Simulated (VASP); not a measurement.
# CuNi3 in VASP: further runs

The runs below take CuNi3 through single point, with PBEsol, LDA.

Everything below comes from runs of VASP 6.6.1. Logs are shortened: lines on timing, memory, paths and dates and some standing lists are left out, and cuts for length are marked.

**1. The cell of the first run**

The structure is orthorhombic, space group Cmmm (No. 65). Conventional cell: a = 2.845 Å, b = 4.052 Å, c = 8.091 Å, α = 90.00°, β = 90.00°, γ = 90.00°. Within 3.3 Å of Cu (site symmetry mmm) lie 6 Cu at 2.48 to 2.85 Å and 8 Ni at 2.50 to 2.89 Å. Within 3.2 Å of Ni (site symmetry mm2) lie 10 Ni at 2.44 to 2.85 Å and 4 Cu at 2.50 to 2.89 Å. Ni (site symmetry mmm) has 14 Ni at 2.44 to 2.85 Å within 3.2 Å.

**2. Single point, PBEsol, collinear spin, ferromagnetic start (11.66 Å³/atom)**

File INCAR:

```
ALGO = Normal
EDIFF = 1E-6
ENCUT = 520
GGA = PS
ISIF = 2
ISMEAR = -1
ISPIN = 2
LASPH = T
LCHARG = F
LMAXMIX = 4
LORBIT = 11
LREAL = F
LWAVE = F
MAGMOM = 0.6 1 1 1
NBANDS = 32
NELM = 150
PREC = Accurate
SIGMA = 0.05
```

File KPOINTS:

```
k-points
0
Gamma
  12 12 4
```

File POSCAR:

```
CuNi3
1.0
    1.4225760452     -2.0261276985      0.0000000000
    1.4225760452      2.0261276985      0.0000000000
    0.0000000000      0.0000000000      8.0905115101
Cu Ni
1 3
Direct
    0.0000000000      0.0000000000      0.0000000000
    0.5000000000      0.5000000000      0.2546860000
    0.0000000000      0.0000000000      0.5000000000
    0.5000000000      0.5000000000      0.7453140000
```

Potentials or basis: VASP PAW PBE potentials, release 64 (Cu, Ni).

Run with:

```console
$ cat potpaw_PBE.64/Cu/POTCAR potpaw_PBE.64/Ni/POTCAR > POTCAR
$ mpirun -np 1 vasp_std > vasp.out
```

OUTCAR:

```text
EDIFF = 1E-6
   ENCUT = 520
   GGA = PS
   ISIF = 2
   ISMEAR = -1
   ISPIN = 2
   LASPH = T
   LORBIT = 11
   LREAL = F
   NELM = 150
   PREC = Accurate

 ion  position               nearest neighbor table
   1  0.000  0.000  0.000-   2 2.50   4 2.50   2 2.50   4 2.50   2 2.89   4 2.89   2 2.89   4 2.89

   2  0.500  0.500  0.255-   3 2.44   3 2.44   1 2.50   1 2.50   3 2.84   3 2.84   1 2.89   1 2.89

   3  0.000  0.000  0.500-   2 2.44   4 2.44   2 2.44   4 2.44   2 2.84   4 2.84   2 2.84   4 2.84

   4  0.500  0.500  0.745-   3 2.44   3 2.44   1 2.50   1 2.50   3 2.84   3 2.84   1 2.89   1 2.89

  LATTYP: Found a base centered orthorhombic cell.
 ALAT       =     2.8451520904
 B/A-ratio  =     1.4242667064
 C/A-ratio  =     2.8436130137

  Lattice vectors:

 A1 = (   1.4225760452,  -2.0261276985,   0.0000000000)
 A2 = (   1.4225760452,   2.0261276985,   0.0000000000)
 A3 = (   0.0000000000,   0.0000000000,   8.0905115101)

Analysis of symmetry for initial positions (statically):
=====================================================================
 Subroutine PRICEL returns:
 Original cell was already a primitive cell.

 Routine SETGRP: Setting up the symmetry group for a
 base centered orthorhombic supercell.

 Subroutine GETGRP returns: Found  8 space group operations
 (whereof  8 operations were pure point group operations)
 out of a pool of  8 trial point group operations.

The static configuration has the point symmetry D_2h.

Analysis of symmetry for dynamics (positions and initial velocities):
=====================================================================
 Subroutine PRICEL returns:
 Original cell was already a primitive cell.

 Routine SETGRP: Setting up the symmetry group for a
 base centered orthorhombic supercell.

 Subroutine GETGRP returns: Found  8 space group operations
 (whereof  8 operations were pure point group operations)
 out of a pool of  8 trial point group operations.

The dynamic configuration has the point symmetry D_2h.

Analysis of structural, dynamic, and magnetic symmetry:
=====================================================================
 Subroutine PRICEL returns:
[... 133 lines left out ...]
     AMIX_MAG =   1.60;   BMIX_MAG =  1.00
  volume/ion in A,a.u.               =      11.66        78.68
  Fermi-wavevector in a.u.,A,eV,Ry     =   1.568267  2.963595 33.463007  2.459462
  Thomas-Fermi vector in A             =   2.670324
   LORBIT       =     11    0 simple, 1 ext, 2 COOP (PROOUT), +10 PAW based schemes
   GGA     = PS    functional components
   LHFCALC =     F    Hartree Fock is set to
   AEXX    =    0.0000 exact exchange contribution
   IVDW    =     0    specifies the selected vdW correction
   LEPSILON=     F    determine dielectric tensor
   LRPA    =     F    only Hartree local field effects (RPA)
 spin polarized calculation
  energy-cutoff  :      520.00
  volume of cell :       46.64
 maximum number of plane-waves:      1282
   NGX =  9   NGY =  9   NGZ = 31

 number of electron      41.0000025 magnetization       1.4174486

 Free energy of the ion-electron system (eV)
  ---------------------------------------------------
  ext. energy  EPLUGINS =         0.00000000
  ---------------------------------------------------
  free energy    TOTEN  =       -22.16592748 eV

  energy without entropy =      -22.11714452  energy(sigma->0) =      -22.14153600

 E-fermi :   7.9142     XC(G=0): -13.0104

 val. band max:        7.9132402741   @ k =   0.3333   0.1667   0.5000
 cond. band min:       7.9151693969   @ k =  -0.3333   0.0833   0.0000
 fundamental gap:      0.0019291228
 Fermi energy:         7.9142284518

 spin component 1

 k-point     1 :       0.0000    0.0000    0.0000
  band No.  band energies     occupation
      1      -0.7448      1.00000
      2       1.4021      1.00000
      3       1.6461      1.00000
      4       3.5410      1.00000
      5       4.6377      1.00000
      6       5.1640      1.00000
[... 829 lines left out ...]
     31      22.9076      0.00000
     32      23.2260      0.00000

 [... further k-points ...]

 spin component 2

 k-point     1 :       0.0000    0.0000    0.0000
  band No.  band energies     occupation
      1      -0.7524      1.00000
      2       1.3977      1.00000
      3       1.6599      1.00000
      4       3.7206      1.00000
      5       4.6755      1.00000
      6       5.3795      1.00000
[... 829 lines left out ...]
     31      22.9700      0.00000
     32      23.3092      0.00000

 [... further k-points ...]

------------------------ aborting loop because EDIFF is reached ----------------------------------------

  FORCE on cell =-STRESS in cart. coord.  units (eV):
  Direction    XX          YY          ZZ          XY          YZ          ZX
  --------------------------------------------------------------------------------------
  -------------------------------------------------------------------------------------
  Total       -4.4480625     -4.2951367     -4.1283911     -0.0000000      0.0000000      0.0000000
  in kB     -152.8034579   -147.5500268   -141.8218462     -0.0000000      0.0000000      0.0000000
  external PRESSURE =    -147.3917770 kB  Pullay stress =       0.0000000 kB

 VOLUME and BASIS-vectors are now :
 -----------------------------------------------------------------------------
  energy-cutoff  :      520.00
  volume of cell :       46.64
      direct lattice vectors                 reciprocal lattice vectors
     1.422576045 -2.026127698  0.000000000     0.351475059 -0.246776154  0.000000000
     1.422576045  2.026127698  0.000000000     0.351475059  0.246776154  0.000000000
     0.000000000  0.000000000  8.090511510     0.000000000  0.000000000  0.123601579

 POSITION                                       TOTAL-FORCE (eV/Angst)
 -----------------------------------------------------------------------------------
      0.00000      0.00000      0.00000         0.000000     -0.000000      0.000000
      1.42258      0.00000      2.06054         0.000000      0.000000      0.093586
      0.00000      0.00000      4.04526        -0.000000      0.000000      0.000000
      1.42258      0.00000      6.02997        -0.000000      0.000000     -0.093586
 -----------------------------------------------------------------------------------
    total drift:                                0.000000      0.000000      0.000000

  FREE ENERGIE OF THE ION-ELECTRON SYSTEM (eV)
  ---------------------------------------------------
  free  energy   TOTEN  =       -22.1659274786 eV

  energy  without entropy=      -22.1171445194  energy(sigma->0) =      -22.14153600

 total charge

# of ion       s       p       d       tot
------------------------------------------
    1        0.445   0.383   9.161   9.989
    2        0.465   0.429   8.321   9.215
    3        0.472   0.452   8.305   9.229
    4        0.465   0.429   8.321   9.215
--------------------------------------------------
tot          1.847   1.692  34.108  37.647

 magnetization (x)

# of ion       s       p       d       tot
------------------------------------------
    1       -0.002  -0.009   0.023   0.012
    2       -0.003  -0.011   0.460   0.446
    3       -0.004  -0.015   0.566   0.547
    4       -0.003  -0.011   0.460   0.446
--------------------------------------------------
tot         -0.012  -0.046   1.509   1.451
```

stdout:

```text
POSCAR found type information on POSCAR CuNi
 POSCAR found :  2 types and       4 ions
 scaLAPACK will be used
 -----------------------------------------------------------------------------
|                                                                             |
|                                                                             |
|     You enforced a specific xc type in the INCAR file but a different       |
|     I HOPE YOU KNOW WHAT YOU ARE DOING!                                     |
|                                                                             |
 -----------------------------------------------------------------------------

 LDA part: xc-table for (Slater+PW92), standard interpolation
 POSCAR, INCAR and KPOINTS ok, starting setup
 FFT: planning ... GRIDC
 FFT: planning ... GRID_SOFT
 FFT: planning ... GRID
 WAVECAR not read
 entering main loop
```

It took 13 min on 1 thread of Intel Xeon 8259CL, shared host; peak memory 0.38 GiB.

What came out:

```yaml
Free_energy: -22.1659 eV
Pressure: -14.7 GPa
Largest_force: 0.094 eV/Å
Net_moment: 1.42 μB per cell
Site_moments: Cu +0.01; Ni +0.45, +0.55 (each value once) μB
Valence_electrons_inside_the_program's_atomic_spheres: Cu 9.99; Ni 9.21, 9.23 (each value once)
```

Forces in eV/Å, atoms in the order of the input:
```
Cu   0.000  0.000  0.000
Ni   0.000  0.000  0.094
Ni   0.000  0.000  0.000
Ni   0.000  0.000 -0.094
```

Levels at points of the mesh, in eV from the Fermi level:
Spin up:
| k point | band 19 | band 20 | band 21 | band 22 | band 23 | band 24 |
| --- | --- | --- | --- | --- | --- | --- |
| (0.00, 0.00, 0.00) | -0.83 | -0.82 | -0.66 | -0.63 | -0.16 | 0.16 |
| (0.50, 0.00, 0.00) | -0.36 | -0.08 | 0.07 | 0.26 | 1.27 | 1.65 |
| (0.50, 0.50, 0.00) | -0.08 | -0.04 | 0.10 | 4.25 | 4.34 | 5.38 |
| (0.00, 0.00, 0.50) | -0.87 | -0.82 | -0.71 | -0.65 | -0.64 | -0.32 |
| (0.50, 0.00, 0.50) | -0.52 | -0.48 | 0.67 | 1.12 | 1.26 | 1.37 |
| (0.50, 0.50, 0.50) | -0.08 | -0.04 | 1.75 | 1.79 | 5.38 | 6.06 |
Spin down:
| k point | band 16 | band 17 | band 18 | band 19 | band 20 | band 21 | band 22 | band 23 | band 24 | band 25 |
| --- | --- | --- | --- | --- | --- | --- | --- | --- | --- | --- |
| (0.00, 0.00, 0.00) | -0.53 | -0.51 | -0.47 | -0.39 | -0.34 | -0.25 | -0.22 | 0.14 | 0.44 | 5.83 |
| (0.50, 0.00, 0.00) | -0.33 | -0.22 | -0.08 | 0.05 | 0.11 | 0.24 | 0.48 | 1.60 | 2.00 | 5.72 |
| (0.50, 0.50, 0.00) | 0.08 | 0.16 | 0.19 | 0.41 | 0.50 | 0.58 | 4.35 | 4.42 | 5.50 | 6.60 |
| (0.00, 0.00, 0.50) | -1.11 | -0.49 | -0.47 | -0.40 | -0.34 | -0.25 | -0.24 | -0.22 | 0.31 | 8.57 |
| (0.50, 0.00, 0.50) | -0.38 | -0.36 | -0.06 | -0.01 | -0.01 | 0.67 | 1.46 | 1.64 | 1.66 | 6.53 |
| (0.50, 0.50, 0.50) | -0.08 | -0.01 | 0.40 | 0.50 | 0.57 | 1.80 | 1.94 | 5.50 | 6.33 | 7.00 |

Caveat: the cell stands under tension; the PAW data sets were made with another functional, which shifts forces and pressure a little.

(Part 1 of 2 ends here.)
